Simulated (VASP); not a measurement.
# MoSe (Fm-3m) in VASP: single point with r2SCAN

Aim: the single point of MoSe with r2SCAN.

Everything below comes from runs of VASP 6.6.1. Logs are shortened: lines on timing, memory, paths and dates and some standing lists are left out, and cuts for length are marked.

**1. The cell of the first run**

The structure is cubic, space group Fm-3m (No. 225). The conventional cell has a = 5.680 Å, b = 5.680 Å, c = 5.680 Å, α = 90.00°, β = 90.00°, γ = 90.00°. Within 3.7 Å of Mo (site symmetry m-3m) lie 6 Se at 2.84 Å. Se (site symmetry m-3m) has 6 Mo at 2.84 Å within 3.7 Å.

**2. Single point, r2SCAN**

POSCAR reads:

```
MoSe
1.0
    0.0000000000      2.8399800000      2.8399800000
    2.8399800000      0.0000000000      2.8399800000
    2.8399800000      2.8399800000      0.0000000000
Mo Se
1 1
Direct
    0.0000000000      0.0000000000      0.0000000000
    0.5000000000      0.5000000000      0.5000000000
```

INCAR.step1 reads:

```
PREC     = Accurate       # precision mode
ENCUT    = 550            # plane-wave cutoff, eV
ISMEAR   = -1             # smearing method
SIGMA    = 0.0827         # smearing width, eV
LREAL    = False          # projectors in reciprocal space
LASPH    = True           # aspherical terms in the spheres
NELM     = 120            # most SCF steps
NBANDS   = 17             # bands
GGA      = PE             # functional
ALGO     = Normal         # electronic algorithm
EDIFF    = 1E-5           # SCF threshold, eV
LWAVE    = True           # write WAVECAR
LCHARG   = False          # write CHGCAR
GGA_COMPAT= False
```

INCAR.step2 reads:

```
PREC     = Accurate       # precision mode
ENCUT    = 550            # plane-wave cutoff, eV
EDIFF    = 1E-6           # SCF threshold, eV
ISMEAR   = -1             # smearing method
SIGMA    = 0.0827         # smearing width, eV
LREAL    = False          # projectors in reciprocal space
LASPH    = True           # aspherical terms in the spheres
NELM     = 120            # most SCF steps
ALGO     = Normal         # electronic algorithm
ISIF     = 2              # what is computed and relaxed
LWAVE    = False          # write WAVECAR
LCHARG   = False          # write CHGCAR
METAGGA  = R2SCAN         # meta-GGA
LMIXTAU  = True         
NBANDS   = 17             # bands
ISTART   = 1            
GGA_COMPAT= False
```

KPOINTS reads:

```
Automatic mesh
0
Gamma
  10 10 10
```

Potentials or basis: VASP PAW PBE potentials, release 64 (Mo_sv, Se).

Run with:

```console
> cat potpaw_PBE.64/Mo_sv/POTCAR potpaw_PBE.64/Se/POTCAR > POTCAR
> cp INCAR.step1 INCAR
> mpirun -np 1 vasp_std > vasp.out
> cp INCAR.step2 INCAR
> mpirun -np 1 vasp_std > vasp.out
```

OUTCAR:

```text
PREC = Accurate
   ENCUT = 550
   EDIFF = 1E-6
   ISMEAR = -1
   LREAL = False
   LASPH = True
   NELM = 120
   ISIF = 2
   METAGGA = R2SCAN
   ISTART = 1

 ion  position               nearest neighbor table
   1  0.000  0.000  0.000-   2 2.84   2 2.84   2 2.84   2 2.84   2 2.84   2 2.84
   2  0.500  0.500  0.500-   1 2.84   1 2.84   1 2.84   1 2.84   1 2.84   1 2.84

  LATTYP: Found a face centered cubic cell.
 ALAT       =     5.6799600000

  Lattice vectors:

 A1 = (   0.0000000000,   2.8399800000,   2.8399800000)
 A2 = (   2.8399800000,   0.0000000000,   2.8399800000)
 A3 = (   2.8399800000,   2.8399800000,   0.0000000000)

Analysis of symmetry for initial positions (statically):
=====================================================================
 Subroutine PRICEL returns:
 Original cell was already a primitive cell.

 Routine SETGRP: Setting up the symmetry group for a
 face centered cubic supercell.

 Subroutine GETGRP returns: Found 48 space group operations
 (whereof 48 operations were pure point group operations)
 out of a pool of 48 trial point group operations.

The static configuration has the point symmetry O_h .

Analysis of symmetry for dynamics (positions and initial velocities):
=====================================================================
 Subroutine PRICEL returns:
 Original cell was already a primitive cell.

 Routine SETGRP: Setting up the symmetry group for a
 face centered cubic supercell.

 Subroutine GETGRP returns: Found 48 space group operations
 (whereof 48 operations were pure point group operations)
 out of a pool of 48 trial point group operations.

The dynamic configuration has the point symmetry O_h .

 Subroutine INISYM returns: Found 48 space group operations
 (whereof 48 operations are pure point group operations),
 and found     1 'primitive' translations

----------------------------------------------------------------------------------------

                                     Primitive cell

  volume of cell :      45.8116

  direct lattice vectors                    reciprocal lattice vectors
     0.000000000  2.839980000  2.839980000    -0.176057578  0.176057578  0.176057578
     2.839980000  0.000000000  2.839980000     0.176057578 -0.176057578  0.176057578
     2.839980000  2.839980000  0.000000000     0.176057578  0.176057578 -0.176057578

  length of vectors
     4.016338233  4.016338233  4.016338233     0.304940670  0.304940670  0.304940670

  position of ions in fractional coordinates (direct lattice)
     0.000000000  0.000000000  0.000000000
     0.500000000  0.500000000  0.500000000

  ion indices of the primitive-cell ions
   primitive index   ion index
                 1           1
                 2           2

----------------------------------------------------------------------------------------

 KPOINTS: Automatic mesh

Automatic generation of k-mesh.
 Grid dimensions read from file:
 generate k-points for:   10   10   10

 Generating k-lattice:

  Cartesian coordinates                     Fractional coordinates (reciprocal lattice)
    -0.017605758  0.017605758  0.017605758     0.100000000  0.000000000  0.000000000
     0.017605758 -0.017605758  0.017605758     0.000000000  0.100000000  0.000000000
     0.017605758  0.017605758 -0.017605758     0.000000000  0.000000000  0.100000000

  Length of vectors
     0.030494067  0.030494067  0.030494067

  Shift w.r.t. Gamma in fractional coordinates (k-lattice)
     0.000000000  0.000000000  0.000000000

 Subroutine IBZKPT returns following result:
 ===========================================

 Found     47 irreducible k-points:

 Following reciprocal coordinates:
            Coordinates               Weight
  0.000000  0.000000  0.000000      1.000000
  0.100000  0.000000  0.000000      8.000000
  0.200000  0.000000  0.000000      8.000000
  0.300000  0.000000  0.000000      8.000000
  0.400000  0.000000  0.000000      8.000000
  0.500000  0.000000  0.000000      4.000000
[... 16 lines left out ...]
  0.300000  0.300000  0.000000      6.000000
  0.400000  0.300000  0.000000     24.000000
 [... further k-points ...]
   k-points           NKPTS =     47   k-points in BZ     NKDIM =     47   number of bands    NBANDS=     17
   number of dos      NEDOS =    301   number of ions     NIONS =      2
   total plane-waves  NPLWV =  32768
   dimension x,y,z NGX =    32 NGY =   32 NGZ =   32
   dimension x,y,z NGXF=    64 NGYF=   64 NGZF=   64
   ions per type =               1   1
   NGX,Y,Z   is equivalent  to a cutoff of  13.25, 13.25, 13.25 a.u.
   NGXF,Y,Z  is equivalent  to a cutoff of  26.49, 26.49, 26.49 a.u.
 SYSTEM =  unknown system
   PREC   = accura    normal or accurate (medium, high low for compatibility)
   ISTART =      1    job   : 0-new  1-cont  2-samecut
   ICHARG =      0    charge: 1-file 2-atom 10-const
   ISPIN  =      1    spin polarized calculation?
   LNONCOLLINEAR =      F non collinear calculations
   LSORBIT =      F    spin-orbit coupling
   LASPH  =      T    aspherical Exc in radial PAW
   ENCUT  =  550.0 eV  40.42 Ry    6.36 a.u.   7.68  7.68  7.68*2*pi/ulx,y,z
   NELM   =    120;   NELMIN=  2; NELMDL=  0     # of ELM steps
   EDIFF  = 0.1E-05   stopping-criterion for ELM
   LREAL  =      F    real-space projection
   EDIFFG = 0.1E-04   stopping-criterion for IOM
   NSW    =      0    number of steps for IOM
   IBRION =     -1    ionic relax: 0-MD 1-quasi-New 2-CG
   NFREE  =      0    steps in history (QN), initial steepest desc. (CG)
   ISIF   =      2    stress and relaxation
   ISYM   =      2    0-nonsym 1-usesym 2-fastsym
   POTIM  = 0.5000    time-step for ionic-motion
   TEBEG  =    0.0;   TEEND  =   0.0 temperature during run
   PSTRESS=    0.0 pullay stress
   NELECT =      20.0000    total number of electrons
   NUPDOWN=      -1.0000    fix difference up-down
   EMIN   =  10.00;   EMAX   =-10.00  energy-range for DOS
   EFERMI =   0.00;   METHOD = LEGACY
   ISMEAR =    -1;   SIGMA  =   0.08  broadening in eV -4-tet -1-fermi 0-gaus
   EFERMI_NEDOS =   21; number of points for ismear=-14 and -15
   IALGO  =     38    algorithm
   IMIX   =      4    mixing-type and parameters
     AMIX     =   0.40;   BMIX     =  1.00
     AMIX_MAG =   1.60;   BMIX_MAG =  1.00
  volume/ion in A,a.u.               =      22.91       154.58
  Fermi-wavevector in a.u.,A,eV,Ry     =   1.241918  2.346885 20.985082  1.542360
  Thomas-Fermi vector in A             =   2.376295
   LORBIT       =      0    0 simple, 1 ext, 2 COOP (PROOUT), +10 PAW based schemes
   METAGGA = R2SCAN    functional components
   LHFCALC =     F    Hartree Fock is set to
   AEXX    =    0.0000 exact exchange contribution
   IVDW    =     0    specifies the selected vdW correction
   LEPSILON=     F    determine dielectric tensor
   LRPA    =     F    only Hartree local field effects (RPA)
 non-spin polarized calculation
  energy-cutoff  :      550.00
  volume of cell :       45.81
 maximum number of plane-waves:      1363
   NGX = 15   NGY = 15   NGZ = 15

 number of electron      20.0000001 magnetization

 Free energy of the ion-electron system (eV)
  ---------------------------------------------------
  ext. energy  EPLUGINS =         0.00000000
  ---------------------------------------------------
  free energy    TOTEN  =       -38.45836087 eV

  energy without entropy =      -38.33870792  energy(sigma->0) =      -38.39853440

 E-fermi :   6.4659     XC(G=0): -11.0579

 val. band max:        6.4553260813   @ k =   0.2000   0.1000   0.0000
 cond. band min:       6.4703876618   @ k =   0.3000   0.2000   0.1000
 fundamental gap:      0.0150615805
 Fermi energy:         6.4658893664

 k-point     1 :       0.0000    0.0000    0.0000
  band No.  band energies     occupation
      1     -56.7854      2.00000
      2     -30.1368      2.00000
      3     -30.1368      2.00000
      4     -30.1368      2.00000
      5      -8.6200      2.00000
      6       4.1774      2.00000
[... 9 lines left out ...]
     16      17.2131      0.00000
     17      17.2131      0.00000

 k-point     2 :       0.1000    0.0000    0.0000
  band No.  band energies     occupation
      1     -56.7852      2.00000
      2     -30.1405      2.00000
      3     -30.1372      2.00000
      4     -30.1372      2.00000
      5      -8.5453      2.00000
      6       3.3919      2.00000
[... 9 lines left out ...]
     16      16.8752      0.00000
     17      16.8752      0.00000

 k-point     3 :       0.2000    0.0000    0.0000
  band No.  band energies     occupation
      1     -56.7847      2.00000
      2     -30.1499      2.00000
      3     -30.1382      2.00000
      4     -30.1382      2.00000
      5      -8.3399      2.00000
      6       2.1366      2.00000
[... 9 lines left out ...]
     16      15.7517      0.00000
     17      15.7517      0.00000

 k-point     4 :       0.3000    0.0000    0.0000
  band No.  band energies     occupation
      1     -56.7842      2.00000
      2     -30.1615      2.00000
      3     -30.1394      2.00000
      4     -30.1394      2.00000
      5      -8.0621      2.00000
      6       1.0103      2.00000
[... 9 lines left out ...]
     16      14.3775      0.00000
     17      14.3775      0.00000
[... 343 lines left out ...]
      1     -56.7839      2.00000
      2     -30.1594      2.00000
      3     -30.1467      2.00000
      4     -30.1389      2.00000
      5      -8.0093      2.00000
      6       0.9989      2.00000
[... 9 lines left out ...]
     16      13.8216      0.00000
     17      14.4212      0.00000

 k-point    23 :       0.3000    0.3000    0.0000
  band No.  band energies     occupation
      1     -56.7837      2.00000
      2     -30.1582      2.00000
      3     -30.1456      2.00000
      4     -30.1456      2.00000
      5      -8.0314      2.00000
      6       1.0244      2.00000
[... 9 lines left out ...]
     16      14.8900      0.00000
     17      16.0490      0.00000

 k-point    24 :       0.4000    0.3000    0.0000
  band No.  band energies     occupation
      1     -56.7833      2.00000
      2     -30.1631      2.00000
      3     -30.1480      2.00000
      4     -30.1470      2.00000
      5      -7.9103      2.00000
      6       0.9361      2.00000
[... 9 lines left out ...]
     16      14.9622      0.00000
     17      16.2774      0.00000

 [... further k-points ...]

------------------------ aborting loop because EDIFF is reached ----------------------------------------

  FORCE on cell =-STRESS in cart. coord.  units (eV):
  Direction    XX          YY          ZZ          XY          YZ          ZX
  --------------------------------------------------------------------------------------
  -------------------------------------------------------------------------------------
  Total       -5.7525252     -5.7525252     -5.7525252      0.0000000      0.0000000      0.0000000
  in kB     -201.1839241   -201.1839241   -201.1839241      0.0000000      0.0000000      0.0000000
  external PRESSURE =    -201.1839241 kB  Pullay stress =       0.0000000 kB

 VOLUME and BASIS-vectors are now :
 -----------------------------------------------------------------------------
  energy-cutoff  :      550.00
  volume of cell :       45.81
      direct lattice vectors                 reciprocal lattice vectors
     0.000000000  2.839980000  2.839980000    -0.176057578  0.176057578  0.176057578
     2.839980000  0.000000000  2.839980000     0.176057578 -0.176057578  0.176057578
     2.839980000  2.839980000  0.000000000     0.176057578  0.176057578 -0.176057578

 POSITION                                       TOTAL-FORCE (eV/Angst)
 -----------------------------------------------------------------------------------
      0.00000      0.00000      0.00000        -0.000000      0.000000      0.000000
      2.83998      2.83998      2.83998         0.000000     -0.000000     -0.000000
 -----------------------------------------------------------------------------------
    total drift:                                0.000000     -0.000000     -0.000000

  FREE ENERGIE OF THE ION-ELECTRON SYSTEM (eV)
  ---------------------------------------------------
  free  energy   TOTEN  =       -38.4583608731 eV

  energy  without entropy=      -38.3387079200  energy(sigma->0) =      -38.39853440
```

Run time: 2 min. Hardware: 1 thread of Intel Xeon (Emerald Rapids), shared host; peak memory 0.21 GiB.

What came out:

| Property | Result |
| --- | --- |
| Free energy | -38.4584 eV |
| Pressure | -20.1 GPa |
| Band gap on the k mesh | zero (bands 10 and 11 overlap by 1.43 eV) |

Levels at points of the mesh, in eV from the Fermi level:
| k point | band 7 | band 8 | band 9 | band 10 | band 11 | band 12 | band 13 | band 14 |
| --- | --- | --- | --- | --- | --- | --- | --- | --- |
| (0.00, 0.00, 0.00) | -2.29 | -2.29 | -1.26 | -1.26 | -1.26 | -0.91 | -0.91 | 1.61 |
| (0.50, 0.00, 0.00) | -4.54 | -4.54 | -0.06 | -0.06 | 0.32 | 2.98 | 3.32 | 3.32 |
| (0.50, 0.50, 0.00) | -3.47 | -3.47 | -2.29 | -0.34 | 0.31 | 0.31 | 0.90 | 2.09 |

Caveat: the cell stands under tension; the PAW data sets were made with another functional, which shifts forces and pressure a little.
